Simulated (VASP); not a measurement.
# MgO (Fm-3m) in VASP: a series of runs

The runs below take MgO through single point, relaxation of cell and atoms, with HSE06.

Program: VASP 6.6.1. These are calculated values, not measurements. Logs are shortened: lines on timing, memory, paths and dates and some standing lists are left out, and cuts for length are marked.

## (1) The cell of the first run

The structure is cubic, space group Fm-3m (No. 225). The conventional cell has a = 4.201 Å, b = 4.201 Å, c = 4.201 Å, α = 90.00°, β = 90.00°, γ = 90.00°. Within 2.8 Å of Mg (site symmetry m-3m) lie 6 O at 2.10 Å. Within 2.8 Å of O (site symmetry m-3m) lie 6 Mg at 2.10 Å.

## (2) Single point, HSE06

POSCAR reads:

```
MgO
1.0
    0.0000000000      2.1007020658      2.1007020658
    2.1007020658      0.0000000000      2.1007020658
    2.1007020658      2.1007020658      0.0000000000
Mg O
1 1
Direct
    0.0000000000      0.0000000000      0.0000000000
    0.5000000000      0.5000000000      0.5000000000
```

INCAR.step1 reads:

```
SYSTEM = MgO
PREC = Accurate
ENCUT = 520
EDIFF = 1E-5
ISMEAR = 0
SIGMA = 0.02
LREAL = .FALSE.
LASPH = .TRUE.
NELM = 60
ALGO = Normal
ISIF = 2
LWAVE = .TRUE.
LCHARG = .FALSE.
GGA = PE
NBANDS = 11
```

INCAR.step2 reads:

```
SYSTEM = MgO
PREC = Accurate
ENCUT = 520
EDIFF = 1E-6
ISMEAR = 0
SIGMA = 0.02
LREAL = .FALSE.
LASPH = .TRUE.
NELM = 60
ALGO = Normal
ISIF = 2
LWAVE = .FALSE.
LCHARG = .FALSE.
GGA = PE
LHFCALC = .TRUE.
HFSCREEN = 0.2079
PRECFOCK = Normal
ISTART = 1
NBANDS = 11
```

KPOINTS reads:

```
Automatic mesh
0
G
  6 6 6
  0 0 0
```

Potentials or basis: VASP PAW PBE potentials, release 64 (Mg, O).

The run is started by

```bash
cat potpaw_PBE.64/Mg/POTCAR potpaw_PBE.64/O/POTCAR > POTCAR
cp INCAR.step1 INCAR
mpirun -np 1 vasp_std > vasp.out
cp INCAR.step2 INCAR
mpirun -np 1 vasp_std > vasp.out
```

OUTCAR:

```text
SYSTEM = MgO
   PREC = Accurate
   ENCUT = 520
   EDIFF = 1E-6
   ISMEAR = 0
   LREAL = .FALSE.
   LASPH = .TRUE.
   NELM = 60
   ISIF = 2
   GGA = PE
   LHFCALC = .TRUE.
   HFSCREEN = 0.2079
   PRECFOCK = Normal
   ISTART = 1

 ion  position               nearest neighbor table
   1  0.000  0.000  0.000-   2 2.10   2 2.10   2 2.10   2 2.10   2 2.10   2 2.10
   2  0.500  0.500  0.500-   1 2.10   1 2.10   1 2.10   1 2.10   1 2.10   1 2.10

  LATTYP: Found a face centered cubic cell.
 ALAT       =     4.2014041316

  Lattice vectors:

 A1 = (   0.0000000000,   2.1007020658,   2.1007020658)
 A2 = (   2.1007020658,   0.0000000000,   2.1007020658)
 A3 = (   2.1007020658,   2.1007020658,   0.0000000000)

Analysis of symmetry for initial positions (statically):
=====================================================================
 Subroutine PRICEL returns:
 Original cell was already a primitive cell.

 Routine SETGRP: Setting up the symmetry group for a
 face centered cubic supercell.

 Subroutine GETGRP returns: Found 48 space group operations
 (whereof 48 operations were pure point group operations)
 out of a pool of 48 trial point group operations.

The static configuration has the point symmetry O_h .

Analysis of symmetry for dynamics (positions and initial velocities):
=====================================================================
 Subroutine PRICEL returns:
 Original cell was already a primitive cell.

 Routine SETGRP: Setting up the symmetry group for a
 face centered cubic supercell.

 Subroutine GETGRP returns: Found 48 space group operations
 (whereof 48 operations were pure point group operations)
 out of a pool of 48 trial point group operations.

The dynamic configuration has the point symmetry O_h .

 Subroutine INISYM returns: Found 48 space group operations
 (whereof 48 operations are pure point group operations),
 and found     1 'primitive' translations

----------------------------------------------------------------------------------------

                                     Primitive cell

  volume of cell :      18.5406

  direct lattice vectors                    reciprocal lattice vectors
     0.000000000  2.100702066  2.100702066    -0.238015665  0.238015665  0.238015665
     2.100702066  0.000000000  2.100702066     0.238015665 -0.238015665  0.238015665
     2.100702066  2.100702066  0.000000000     0.238015665  0.238015665 -0.238015665

  length of vectors
[... 90 lines left out ...]
   IALGO  =     38    algorithm
   IMIX   =      1    mixing-type and parameters
     AMIX     =   0.40;   BMIX     =  1.00
     AMIX_MAG =   1.60;   BMIX_MAG =  1.00
  volume/ion in A,a.u.               =       9.27        62.56
  Fermi-wavevector in a.u.,A,eV,Ry     =   1.237078  2.337738 20.821834  1.530362
  Thomas-Fermi vector in A             =   2.371660
   LORBIT       =      0    0 simple, 1 ext, 2 COOP (PROOUT), +10 PAW based schemes
   GGA     = PE    functional components
   LHFCALC =     T    Hartree Fock is set to
   PRECFOCK=normal    Normal, Fast or Accurate (Low or Medium for compatibility)
   ENCUT4O =  -1.0   cutoff for four orbital integrals eV
   NKREDX  =     1    reduce k-point grid by
   NKREDY  =     1    reduce k-point grid by
   NKREDZ  =     1    reduce k-point grid by
   AEXX    =    0.2500 exact exchange contribution
   HFSCREEN=    0.2079 screening length (either q_TF or 0.3 A-1)
   HFSCREENC=   0.2079 screening length for correlation (either q_TF or 0.3 A-1)
   ENCUTFOCK=  -1.0 apply spherical cutoff to Coloumb kernel
   IVDW    =     0    specifies the selected vdW correction
   LEPSILON=     F    determine dielectric tensor
   LRPA    =     F    only Hartree local field effects (RPA)
 non-spin polarized calculation
 Gauss-broadening in eV      SIGMA  =   0.02
  energy-cutoff  :      520.00
  volume of cell :       18.54
 maximum number of plane-waves:       531
 NGX is ok and might be reduce to    24

 number of electron       8.0000004 magnetization

 Free energy of the ion-electron system (eV)
  ---------------------------------------------------
  ext. energy  EPLUGINS =         0.00000000
  ---------------------------------------------------
  free energy    TOTEN  =       -14.21012266 eV

  energy without entropy =      -14.21012266  energy(sigma->0) =      -14.21012266

 E-fermi :   2.1665     XC(G=0):  -9.1252

 val. band max:        1.9953470154   @ k =   0.0000   0.0000   0.0000
 cond. band min:       8.5145261646   @ k =   0.0000   0.0000   0.0000
 fundamental gap:      6.5191791492
 Fermi energy:         2.1665431944

 k-point     1 :       0.0000    0.0000    0.0000
  band No.  band energies     occupation
      1     -16.8679      2.00000
      2       1.9953      2.00000
      3       1.9953      2.00000
      4       1.9953      2.00000
      5       8.5145      0.00000
      6      19.7931      0.00000
      7      19.7931      0.00000
      8      19.7931      0.00000
      9      23.7423      0.00000
     10      25.6841      0.00000
     11      25.6841      0.00000
[... 197 lines left out ...]
 k-point    16 :      -0.3333    0.5000    0.1667
  band No.  band energies     occupation
      1     -15.1823      2.00000
      2      -1.8493      2.00000
      3      -0.4294      2.00000
      4       0.1881      2.00000
      5      14.4443      0.00000
      6      15.4686      0.00000
      7      16.6913      0.00000
      8      20.7913      0.00000
      9      24.6319      0.00000
     10      28.9879      0.00000
     11      30.6932      0.00000

------------------------ aborting loop because EDIFF is reached ----------------------------------------

  FORCE on cell =-STRESS in cart. coord.  units (eV):
  Direction    XX          YY          ZZ          XY          YZ          ZX
  --------------------------------------------------------------------------------------
  -------------------------------------------------------------------------------------
  Total       -0.0342311     -0.0342311     -0.0342311      0.0000000     -0.0000000      0.0000000
  in kB       -2.9580684     -2.9580684     -2.9580684      0.0000000     -0.0000000      0.0000000
  external PRESSURE =      -2.9580684 kB  Pullay stress =       0.0000000 kB

 VOLUME and BASIS-vectors are now :
 -----------------------------------------------------------------------------
  energy-cutoff  :      520.00
  volume of cell :       18.54
      direct lattice vectors                 reciprocal lattice vectors
     0.000000000  2.100702066  2.100702066    -0.238015665  0.238015665  0.238015665
     2.100702066  0.000000000  2.100702066     0.238015665 -0.238015665  0.238015665
     2.100702066  2.100702066  0.000000000     0.238015665  0.238015665 -0.238015665

 POSITION                                       TOTAL-FORCE (eV/Angst)
 -----------------------------------------------------------------------------------
      0.00000      0.00000      0.00000         0.000000      0.000000      0.000000
      2.10070      2.10070      2.10070        -0.000000     -0.000000     -0.000000
 -----------------------------------------------------------------------------------
    total drift:                                0.000000      0.000000      0.000000

  FREE ENERGIE OF THE ION-ELECTRON SYSTEM (eV)
  ---------------------------------------------------
  free  energy   TOTEN  =       -14.2101226575 eV

  energy  without entropy=      -14.2101226575  energy(sigma->0) =      -14.21012266
```

OSZICAR.step1:

```text
N       E                     dE             d eps       ncg     rms          rms(c)
DAV:   1     0.130730817781E+02    0.13073E+02   -0.46230E+03   416   0.653E+02
DAV:   2    -0.128900337002E+02   -0.25963E+02   -0.24703E+02   397   0.131E+02
DAV:   3    -0.134614909725E+02   -0.57146E+00   -0.57119E+00   427   0.169E+01
DAV:   4    -0.134631575688E+02   -0.16666E-02   -0.16665E-02   388   0.999E-01
DAV:   5    -0.134631627947E+02   -0.52259E-05   -0.52259E-05   415   0.555E-02    0.723E+00
DAV:   6    -0.119175219357E+02    0.15456E+01   -0.86864E+00   364   0.163E+01    0.220E+00
DAV:   7    -0.119064775025E+02    0.11044E-01   -0.53839E-02   382   0.209E+00    0.134E+00
DAV:   8    -0.119013407838E+02    0.51367E-02   -0.27063E-02   385   0.185E+00    0.234E-01
DAV:   9    -0.119009826212E+02    0.35816E-03   -0.55297E-04   397   0.164E-01    0.130E-01
DAV:  10    -0.119009789769E+02    0.36443E-05   -0.47074E-04   391   0.161E-01    0.886E-03
DAV:  11    -0.119009808944E+02   -0.19175E-05   -0.23689E-06   203   0.132E-02
   1 F= -.11900981E+02 E0= -.11900981E+02  d E =-.254155E-55
```

Wall time 4.6 min (1 thread of Intel Xeon Platinum 8559C (Emerald Rapids), shared host); peak memory 0.24 GiB.

What came out:

```yaml
Free_energy: -14.2101 eV
Pressure: -0.3 GPa
Band_gap_on_the_k_mesh: 6.52 eV
```

Levels at points of the mesh, in eV from the valence-band top:
| k point | band 2 | band 3 | band 4 | band 5 | band 6 | band 7 |
| --- | --- | --- | --- | --- | --- | --- |
| (0.00, 0.00, 0.00) | 0.00 | 0.00 | 0.00 | 6.52 | 17.80 | 17.80 |
| (0.50, 0.00, 0.00) | -4.96 | -0.72 | -0.72 | 9.72 | 14.95 | 18.40 |
| (0.50, 0.50, 0.00) | -4.42 | -1.48 | -1.48 | 10.86 | 11.93 | 15.44 |

Caveat: the k points lie up to 0.43 Å⁻¹ apart; the PAW data sets were made with another functional, which shifts forces and pressure a little.

## (3) Relaxation of cell and atoms, HSE06

This run uses another cell than the first one, of 9.37 Å³/atom.

POSCAR reads:

```
MgO
1.0
    0.0000000000      2.1085000000      2.1085000000
    2.1085000000      0.0000000000      2.1085000000
    2.1085000000      2.1085000000      0.0000000000
Mg O
1 1
Direct
    0.0000000000      0.0000000000      0.0000000000
    0.5000000000      0.5000000000      0.5000000000
```

INCAR.step1 reads:

```
SYSTEM = MgO
  PREC = Accurate
  ENCUT = 600
  EDIFF = 1E-5
  ISMEAR = 0
  SIGMA = 0.02
  LREAL = .FALSE.
  LASPH = .TRUE.
  NELM = 60
  ALGO = Normal
  LWAVE = .TRUE.
  LCHARG = .FALSE.
  GGA = PE
  NBANDS = 11
```

INCAR.step2 reads:

```
SYSTEM = MgO
  PREC = Accurate
  ENCUT = 600
  EDIFF = 1E-6
  ISMEAR = 0
  SIGMA = 0.02
  LREAL = .FALSE.
  LASPH = .TRUE.
  NELM = 60
  ALGO = Normal
  ISIF = 3
  LWAVE = .FALSE.
  LCHARG = .FALSE.
  GGA = PE
  LHFCALC = .TRUE.
  HFSCREEN = 0.2079
  PRECFOCK = Normal
  IBRION = 2
  NSW = 100
  EDIFFG = -0.005
  ISTART = 1
```

KPOINTS is that of step 2.

Potentials or basis: VASP PAW PBE potentials, release 64 (Mg, O).

The run is started by

```bash
cat potpaw_PBE.64/Mg/POTCAR potpaw_PBE.64/O/POTCAR > POTCAR
cp INCAR.step1 INCAR
mpirun -np 1 vasp_std > vasp.out
cp INCAR.step2 INCAR
mpirun -np 1 vasp_std > vasp.out
```

It took 8.6 min on 1 thread of Intel Xeon Platinum 8559C (Emerald Rapids), shared host; peak memory 0.25 GiB.

Results (log left out):

| Item | Value |
| --- | --- |
| Free energy | -14.2145 eV |
| Relaxed volume | 9.24 Å³/atom |
| Relaxed cell | a = 2.967 Å, b = 2.967 Å, c = 2.967 Å, α = 60.00°, β = 60.00°, γ = 60.00° |
| Space group after relaxing (to 0.1 Å) | Fm-3m (No. 225) |
| Energy gained by relaxing | 1.0 meV/atom |
| Ionic steps | 3 |
| Pressure after relaxing | 0.0 GPa |
| Band gap on the k mesh | 6.56 eV |

Step by step:
| step | energy change (eV) | largest force (eV/Å) | pressure (GPa) | volume (Å³) |
| --- | --- | --- | --- | --- |
| 1 | 0.0000 | 0.0000 | -2.41 | 18.75 |
| 2 | -0.0017 | 0.0000 | 1.02 | 18.37 |
| 3 | -0.0021 | 0.0000 | 0.04 | 18.48 |

Final structure:
```yaml
crystal:
  lattice:
    - [0.00000, 2.09829, 2.09829]
    - [2.09829, 0.00000, 2.09829]
    - [2.09829, 2.09829, 0.00000]
  atoms:
    - { symbol: Mg, position: [0.00000, 0.00000, 0.00000] }
    - { symbol: O, position: [0.50000, 0.50000, 0.50000] }
```

Levels at points of the mesh, in eV from the valence-band top:
```tsv
k point	band 1	band 2	band 3	band 4	band 5	band 6	band 7	band 8
(0.00, 0.00, 0.00)	-18.88	0.00	0.00	0.00	6.56	17.82	17.82	17.82
(0.50, 0.00, 0.00)	-17.51	-4.98	-0.73	-0.73	9.75	15.00	18.44	18.44
(0.50, 0.50, 0.00)	-17.23	-4.43	-1.49	-1.49	10.87	11.98	15.48	21.55
```

Caveat: the k points lie up to 0.43 Å⁻¹ apart in the final cell; the PAW data sets were made with another functional, which shifts forces and pressure a little.
